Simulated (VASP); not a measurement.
# B (R-3m) in VASP: notebook

B is run at these levels: r2SCAN; tasks: relaxation of cell and atoms, single point.

All numbers are computed with VASP 6.6.1; they aren't measurements. Logs are shortened: lines on timing, memory, paths and dates and some standing lists are left out, and cuts for length are marked.

### Step 1. The cell of the first run

It takes space group R-3m (No. 166, trigonal). Conventional cell: a = 2.290 Å, b = 2.290 Å, c = 4.436 Å, α = 90.00°, β = 90.00°, γ = 120.00°. B (site symmetry -3m) has 12 B at 1.98 to 2.29 Å within 2.6 Å.

### Step 2. Relaxation of cell and atoms, r2SCAN

POSCAR reads:

```
B
1.0
    1.1451651497      0.6611614075      1.4787851279
   -1.1451651497      0.6611614075      1.4787851279
    0.0000000000     -1.3223228149      1.4787851279
B
1
Direct
    0.0000000000      0.0000000000      0.0000000000
```

INCAR.step1 reads:

```
PREC = Accurate
ENCUT = 550
ISMEAR = 0
SIGMA = 0.1
LREAL = F
LASPH = T
NELM = 120
GGA = PE
ALGO = Normal
EDIFF = 1E-5
LWAVE = T
LCHARG = F
GGA_COMPAT = F
IBRION = 2
ISIF = 3
EDIFFG = -0.005
NELMIN = 4
NSW = 100
```

INCAR.step2 reads:

```
PREC = Accurate
ENCUT = 550
EDIFF = 1E-7
ISMEAR = 0
SIGMA = 0.1
LREAL = F
LASPH = T
NELM = 120
ALGO = Normal
ISIF = 3
LWAVE = F
LCHARG = F
METAGGA = R2SCAN
LMIXTAU = T
IBRION = 2
NSW = 90
EDIFFG = -0.04
ISTART = 1
GGA_COMPAT = F
NELMIN = 4
```

KPOINTS reads:

```
Automatic mesh
0
Gamma
  9 9 9
```

Potentials or basis: VASP PAW PBE potentials, release 64 (B).

Run with:

```sh
> cat potpaw_PBE.64/B/POTCAR > POTCAR
> cp INCAR.step1 INCAR
> mpirun -np 1 vasp_std > vasp.out
> cp INCAR.step2 INCAR
> mpirun -np 1 vasp_std > vasp.out
```

OUTCAR:

```text
PREC = Accurate
   ENCUT = 550
   EDIFF = 1E-7
   ISMEAR = 0
   LREAL = F
   LASPH = T
   NELM = 120
   ISIF = 3
   METAGGA = R2SCAN
   IBRION = 2
   NSW = 90
   EDIFFG = -0.04
   ISTART = 1
   NELMIN = 4

 ion  position               nearest neighbor table
   1  0.000  0.000  0.000-

  LATTYP: Found a trigonal (rhomboedric) cell.
 ALAT       =     1.9837699164
 COS(alpha) =     0.3335253405

  Lattice vectors:

 A1 = (   1.1451651497,   0.6611614075,   1.4787851279)
 A2 = (  -1.1451651497,   0.6611614075,   1.4787851279)
 A3 = (   0.0000000000,  -1.3223228149,   1.4787851279)

Analysis of symmetry for initial positions (statically):
=====================================================================
 Subroutine PRICEL returns:
 Original cell was already a primitive cell.

 Routine SETGRP: Setting up the symmetry group for a
 trigonal (rhombohedral) supercell.

 Subroutine GETGRP returns: Found 12 space group operations
 (whereof 12 operations were pure point group operations)
 out of a pool of 12 trial point group operations.

The static configuration has the point symmetry D_3d.

Analysis of symmetry for dynamics (positions and initial velocities):
=====================================================================
 Subroutine PRICEL returns:
 Original cell was already a primitive cell.

 Routine SETGRP: Setting up the symmetry group for a
 trigonal (rhombohedral) supercell.

 Subroutine GETGRP returns: Found 12 space group operations
 (whereof 12 operations were pure point group operations)
 out of a pool of 12 trial point group operations.

The dynamic configuration has the point symmetry D_3d.

 Subroutine INISYM returns: Found 12 space group operations
 (whereof 12 operations are pure point group operations),
 and found     1 'primitive' translations

----------------------------------------------------------------------------------------

                                     Primitive cell

  volume of cell :       6.7179

  direct lattice vectors                    reciprocal lattice vectors
     1.145165150  0.661161407  1.478785128     0.436618247  0.252081662  0.225410255
    -1.145165150  0.661161407  1.478785128    -0.436618247  0.252081662  0.225410255
     0.000000000 -1.322322815  1.478785128     0.000000000 -0.504163325  0.225410255

  length of vectors
     1.983769916  1.983769916  1.983769916     0.552259397  0.552259397  0.552259397

  position of ions in fractional coordinates (direct lattice)
     0.000000000  0.000000000  0.000000000

  ion indices of the primitive-cell ions
   primitive index   ion index
                 1           1

----------------------------------------------------------------------------------------

 KPOINTS: Automatic mesh

Automatic generation of k-mesh.
 Grid dimensions read from file:
 generate k-points for:    9    9    9

 Generating k-lattice:

  Cartesian coordinates                     Fractional coordinates (reciprocal lattice)
     0.048513139  0.028009074  0.025045584     0.111111111  0.000000000  0.000000000
    -0.048513139  0.028009074  0.025045584     0.000000000  0.111111111  0.000000000
     0.000000000 -0.056018147  0.025045584     0.000000000  0.000000000  0.111111111

  Length of vectors
     0.061362155  0.061362155  0.061362155

  Shift w.r.t. Gamma in fractional coordinates (k-lattice)
     0.000000000  0.000000000  0.000000000

 Subroutine IBZKPT returns following result:
 ===========================================

 Found     85 irreducible k-points:

 Following reciprocal coordinates:
            Coordinates               Weight
  0.000000  0.000000  0.000000      1.000000
  0.111111  0.000000  0.000000      6.000000
  0.222222  0.000000  0.000000      6.000000
  0.333333  0.000000  0.000000      6.000000
  0.444444  0.000000  0.000000      6.000000
  0.111111  0.111111  0.000000      6.000000
[... 16 lines left out ...]
 -0.333333  0.333333  0.000000      6.000000
  0.444444  0.444444  0.000000      6.000000
 [... further k-points ...]
   k-points           NKPTS =     85   k-points in BZ     NKDIM =     85   number of bands    NBANDS=      5
   number of dos      NEDOS =    301   number of ions     NIONS =      1
   total plane-waves  NPLWV =   4096
   dimension x,y,z NGX =    16 NGY =   16 NGZ =   16
   dimension x,y,z NGXF=    32 NGYF=   32 NGZF=   32
   ions per type =               1
   NGX,Y,Z   is equivalent  to a cutoff of  13.41, 13.41, 13.41 a.u.
   NGXF,Y,Z  is equivalent  to a cutoff of  26.82, 26.82, 26.82 a.u.
 SYSTEM =  unknown system
   PREC   = accura    normal or accurate (medium, high low for compatibility)
   ISTART =      1    job   : 0-new  1-cont  2-samecut
   ICHARG =      0    charge: 1-file 2-atom 10-const
   ISPIN  =      1    spin polarized calculation?
   LNONCOLLINEAR =      F non collinear calculations
   LSORBIT =      F    spin-orbit coupling
   LASPH  =      T    aspherical Exc in radial PAW
   ENCUT  =  550.0 eV  40.42 Ry    6.36 a.u.   3.79  3.79  3.79*2*pi/ulx,y,z
   NELM   =    120;   NELMIN=  4; NELMDL=  0     # of ELM steps
   EDIFF  = 0.1E-06   stopping-criterion for ELM
   LREAL  =      F    real-space projection
   EDIFFG = -.4E-01   stopping-criterion for IOM
   NSW    =     90    number of steps for IOM
   IBRION =      2    ionic relax: 0-MD 1-quasi-New 2-CG
   NFREE  =      1    steps in history (QN), initial steepest desc. (CG)
   ISIF   =      3    stress and relaxation
   ISYM   =      2    0-nonsym 1-usesym 2-fastsym
   POTIM  = 0.5000    time-step for ionic-motion
   TEBEG  =    0.0;   TEEND  =   0.0 temperature during run
   PSTRESS=    0.0 pullay stress
   NELECT =       3.0000    total number of electrons
   NUPDOWN=      -1.0000    fix difference up-down
   EMIN   =  10.00;   EMAX   =-10.00  energy-range for DOS
   EFERMI =   0.00;   METHOD = LEGACY
   ISMEAR =     0;   SIGMA  =   0.10  broadening in eV -4-tet -1-fermi 0-gaus
   EFERMI_NEDOS =   21; number of points for ismear=-14 and -15
   IALGO  =     38    algorithm
   IMIX   =      4    mixing-type and parameters
     AMIX     =   0.40;   BMIX     =  1.00
     AMIX_MAG =   1.60;   BMIX_MAG =  1.00
  volume/ion in A,a.u.               =       6.72        45.33
  Fermi-wavevector in a.u.,A,eV,Ry     =   1.251328  2.364668 21.304309  1.565823
  Thomas-Fermi vector in A             =   2.385281
   LORBIT       =      0    0 simple, 1 ext, 2 COOP (PROOUT), +10 PAW based schemes
   METAGGA = R2SCAN    functional components
   LHFCALC =     F    Hartree Fock is set to
   AEXX    =    0.0000 exact exchange contribution
   IVDW    =     0    specifies the selected vdW correction
   LEPSILON=     F    determine dielectric tensor
   LRPA    =     F    only Hartree local field effects (RPA)
 conjugate gradient relaxation of ions
 non-spin polarized calculation
 Gauss-broadening in eV      SIGMA  =   0.10
  energy-cutoff  :      550.00
  volume of cell :        6.72
 maximum number of plane-waves:       209
   NGX =  7   NGY =  7   NGZ =  7

--------------------------------------- Ionic step        1  -------------------------------------------

 number of electron       3.0000000 magnetization

 Free energy of the ion-electron system (eV)
  ---------------------------------------------------
  ext. energy  EPLUGINS =         0.00000000
  ---------------------------------------------------
  free energy    TOTEN  =        -5.98241368 eV

  energy without entropy =       -5.98018179  energy(sigma->0) =       -5.98129774

------------------------ aborting loop because EDIFF is reached ----------------------------------------

  FORCE on cell =-STRESS in cart. coord.  units (eV):
  Direction    XX          YY          ZZ          XY          YZ          ZX
  --------------------------------------------------------------------------------------
  -------------------------------------------------------------------------------------
  Total       -0.1498734     -0.1498734     -2.6073548      0.0000000     -0.0000000      0.0000000
  in kB      -35.7440108    -35.7440108   -621.8401581      0.0000000     -0.0000000      0.0000000
  external PRESSURE =    -231.1093932 kB  Pullay stress =       0.0000000 kB

 VOLUME and BASIS-vectors are now :
 -----------------------------------------------------------------------------
  energy-cutoff  :      550.00
  volume of cell :        6.72
      direct lattice vectors                 reciprocal lattice vectors
     1.145165150  0.661161407  1.478785128     0.436618247  0.252081662  0.225410255
    -1.145165150  0.661161407  1.478785128    -0.436618247  0.252081662  0.225410255
     0.000000000 -1.322322815  1.478785128     0.000000000 -0.504163325  0.225410255
[... 246 lines left out ...]
 POSITION                                       TOTAL-FORCE (eV/Angst)
 -----------------------------------------------------------------------------------
     -0.00000      1.36398      2.64587        -0.000000     -0.000000      0.000000
 -----------------------------------------------------------------------------------
    total drift:                               -0.000000      0.000000     -0.000000

  FREE ENERGIE OF THE ION-ELECTRON SYSTEM (eV)
  ---------------------------------------------------
  free  energy   TOTEN  =        -6.1949067395 eV

  energy  without entropy=       -6.1921646966  energy(sigma->0) =       -6.19353572

--------------------------------------- Ionic step        9  -------------------------------------------

 number of electron       3.0000000 magnetization

 Free energy of the ion-electron system (eV)
  ---------------------------------------------------
  ext. energy  EPLUGINS =         0.00000000
  ---------------------------------------------------
  free energy    TOTEN  =        -6.19616373 eV

  energy without entropy =       -6.19351503  energy(sigma->0) =       -6.19483938

 E-fermi :   8.6919     XC(G=0): -13.6260

 val. band max:        8.6466506004   @ k =  -0.3333  -0.4444   0.1111
 cond. band min:       8.6979220613   @ k =  -0.1111   0.3333   0.1111
 fundamental gap:      0.0512714609
 Fermi energy:         8.6919151204

 k-point     1 :       0.0000    0.0000    0.0000
  band No.  band energies     occupation
      1      -9.7550      2.00000
      2      23.2172      0.00000
      3      23.2172      0.00000
      4      26.2583      0.00000
      5      35.5166      0.00000

 k-point     2 :       0.1111    0.0000    0.0000
  band No.  band energies     occupation
      1      -9.2702      2.00000
      2      20.0595      0.00000
      3      23.3481      0.00000
      4      25.5472      0.00000
      5      36.2429      0.00000

 k-point     3 :       0.2222    0.0000    0.0000
  band No.  band energies     occupation
      1      -7.8192      2.00000
      2      13.8646      0.00000
      3      23.7756      0.00000
      4      25.8618      0.00000
      5      38.0263      0.00000
[... 153 lines left out ...]
 k-point    23 :      -0.3333    0.3333    0.0000
  band No.  band energies     occupation
      1       0.5308      2.00000
      2       6.1622      2.00000
      3      12.5716      0.00000
      4      26.6162      0.00000
      5      33.9974      0.00000

 k-point    24 :       0.4444    0.4444    0.0000
  band No.  band energies     occupation
      1       1.9164      2.00000
      2       9.9465      0.00000
      3      12.1710      0.00000
      4      20.3581      0.00000
      5      25.7019      0.00000

 [... further k-points ...]

------------------------ aborting loop because EDIFF is reached ----------------------------------------

  FORCE on cell =-STRESS in cart. coord.  units (eV):
  Direction    XX          YY          ZZ          XY          YZ          ZX
  --------------------------------------------------------------------------------------
  -------------------------------------------------------------------------------------
  Total       -0.0120519     -0.0120519      0.0133315      0.0000000      0.0000000      0.0000000
  in kB       -3.0627038     -3.0627038      3.3878798      0.0000000      0.0000000      0.0000000
  external PRESSURE =      -0.9125093 kB  Pullay stress =       0.0000000 kB

 VOLUME and BASIS-vectors are now :
 -----------------------------------------------------------------------------
  energy-cutoff  :      550.00
  volume of cell :        6.30
      direct lattice vectors                 reciprocal lattice vectors
     1.177117470  0.679609088  1.313506281     0.424766442  0.245239020  0.253773688
    -1.177117470  0.679609088  1.313506281    -0.424766442  0.245239020  0.253773688
    -0.000000000 -1.359218177  1.313506281     0.000000000 -0.490478040  0.253773688

 POSITION                                       TOTAL-FORCE (eV/Angst)
 -----------------------------------------------------------------------------------
     -0.00000     -0.00000      0.00000         0.000000      0.000000      0.000000
 -----------------------------------------------------------------------------------
    total drift:                               -0.000000     -0.000000      0.000000

  FREE ENERGIE OF THE ION-ELECTRON SYSTEM (eV)
  ---------------------------------------------------
  free  energy   TOTEN  =        -6.1961637334 eV

  energy  without entropy=       -6.1935150302  energy(sigma->0) =       -6.19483938

 reached required accuracy - stopping structural energy minimisation
```

It took 2.8 min on 1 thread of AMD EPYC 7R13, shared host; peak memory 0.08 GiB.

What came out:

| Quantity | Value |
| --- | --- |
| Free energy | -6.1962 eV |
| Relaxed volume | 6.30 Å³/atom |
| Relaxed cell | a = 1.890 Å, b = 1.890 Å, c = 1.890 Å, α = 77.04°, β = 77.04°, γ = 77.04° |
| Space group after relaxing (to 0.1 Å) | R-3m (No. 166) |
| Energy gained by relaxing | 213.8 meV/atom |
| Ionic steps | 9 |
| Pressure after relaxing | -0.1 GPa |
| Band gap on the k mesh | zero (an odd number of electrons rules out a gap without spin polarisation) |

Step by step:
```
step  energy change (eV)  largest force (eV/Å)  pressure (GPa)  volume (Å³)
   1              0.0000                0.0000          -23.11         6.72
   2             -0.1782                0.0000           23.52         5.79
   3             -0.1885                0.0000           14.57         5.92
   4             -0.1885                0.0000           12.19         5.95
   5             -0.1887                0.0000           13.19         5.94
   6             -0.2079                0.0000            6.08         6.20
   7             -0.2094                0.0000            7.33         6.14
   8             -0.2125                0.0000           -3.88         6.39
   9             -0.2138                0.0000           -0.09         6.30
```

Final structure:
```xyz
1
Lattice="1.1771 0.6796 1.3135 -1.1771 0.6796 1.3135 0.0000 -1.3592 1.3135" Properties=species:S:1:pos:R:3 pbc="T T T"
B     0.0000    0.0000    0.0000
```

Caveat: the k points lie up to 0.39 Å⁻¹ apart in the final cell, too coarse for converged energies and pressures of a metal; the PAW data sets were made with another functional, which shifts forces and pressure a little.

### Step 3. Single point, r2SCAN

POSCAR reads:

```
B
1.0
    2.8989177887      1.6736909656      4.0032304757
   -2.8989177887      1.6736909656      4.0032304757
    0.0000000000     -3.3473819313      4.0032304756
B
15
Direct
    0.5000000000      0.5000000000      0.5000000000
    0.8068938072      0.3013293321      0.8068938072
    0.8068938072      0.8068938072      0.3013293321
    0.3013293321      0.8068938072      0.8068938072
    0.1931061928      0.6986706679      0.1931061928
    0.6986706679      0.1931061928      0.1931061928
    0.1931061928      0.1931061928      0.6986706679
    0.0051798960      0.3314289519      0.0051798960
    0.0051798960      0.0051798960      0.3314289519
    0.3314289519      0.0051798960      0.0051798960
    0.9948201040      0.6685710481      0.9948201040
    0.6685710481      0.9948201040      0.9948201040
    0.9948201040      0.9948201040      0.6685710481
    0.6342685260      0.6342685260      0.6342685260
    0.3657314740      0.3657314740      0.3657314740
```

INCAR.step1 reads:

```
  PREC = Accurate
  ENCUT = 520
  ISMEAR = 0
  SIGMA = 0.1
  LREAL = Auto
  LASPH = T
  NELM = 100
  NBANDS = 36
  GGA = PE
  ALGO = Normal
  EDIFF = 1E-4
  LWAVE = T
  LCHARG = F
```

INCAR.step2 reads:

```
  PREC = Accurate
  ENCUT = 520
  EDIFF = 1E-7
  ISMEAR = 0
  SIGMA = 0.1
  LREAL = Auto
  LASPH = T
  NELM = 100
  ALGO = Normal
  ISIF = 2
  LWAVE = F
  LCHARG = F
  METAGGA = R2SCAN
  LMIXTAU = T
  NBANDS = 36
  ISTART = 1
```

KPOINTS reads:

```
Automatic mesh
0
Gamma
  6 6 6
```

Potentials or basis: VASP PAW PBE potentials, release 64 (B).

Run with:

```sh
> cat potpaw_PBE.64/B/POTCAR > POTCAR
> cp INCAR.step1 INCAR
> mpirun -np 1 vasp_std > vasp.out
> cp INCAR.step2 INCAR
> mpirun -np 1 vasp_std > vasp.out
```

Wall time 8.3 min (1 thread of Intel Xeon Platinum 8259CL at 2.50GHz (Skylake/Cascade Lake), shared host); peak memory 0.29 GiB.

Results (log left out):

```
Free energy            : -106.9267 eV
Pressure               : 0.2 GPa
Largest force          : 0.022 eV/Å
Band gap on the k mesh : zero (an odd number of electrons rules out a gap without spin polarisation)
```

Forces on the atoms (eV/Å):
```
B    0.000  0.000  0.000
B   -0.014  0.008 -0.014
B    0.000 -0.017 -0.014
B    0.014  0.008 -0.014
B    0.014 -0.008  0.014
B   -0.014 -0.008  0.014
B    0.000  0.017  0.014
B    0.004 -0.002 -0.003
B    0.000  0.005 -0.003
B   -0.004 -0.002 -0.003
B   -0.004  0.002  0.003
B    0.004  0.002  0.003
B    0.000 -0.005  0.003
B    0.000  0.000  0.012
B    0.000  0.000 -0.012
```

Stress tensor (GPa, compression positive):
```
0.22 0.00 0.00
0.00 0.22 0.00
0.00 0.00 0.08
```

Levels at points of the mesh, in eV from the Fermi level:
| k point | band 19 | band 20 | band 21 | band 22 | band 23 | band 24 | band 25 | band 26 | band 27 | band 28 |
| --- | --- | --- | --- | --- | --- | --- | --- | --- | --- | --- |
| (0.00, 0.00, 0.00) | -0.40 | -0.36 | -0.36 | 0.45 | 0.45 | 1.37 | 5.55 | 5.55 | 6.00 | 6.00 |
| (0.50, 0.00, 0.00) | -1.48 | -1.08 | -0.90 | -0.43 | -0.32 | 0.08 | 3.51 | 3.96 | 5.12 | 6.50 |
| (0.50, 0.50, 0.00) | -1.60 | -1.24 | -1.06 | -0.73 | 0.21 | 1.28 | 3.66 | 4.84 | 4.98 | 5.02 |
| (0.50, 0.50, 0.50) | -0.97 | -0.97 | -0.53 | -0.53 | -0.45 | 0.76 | 4.09 | 4.09 | 4.17 | 5.35 |

Caveat: the PAW data sets were made with another functional, which shifts forces and pressure a little.
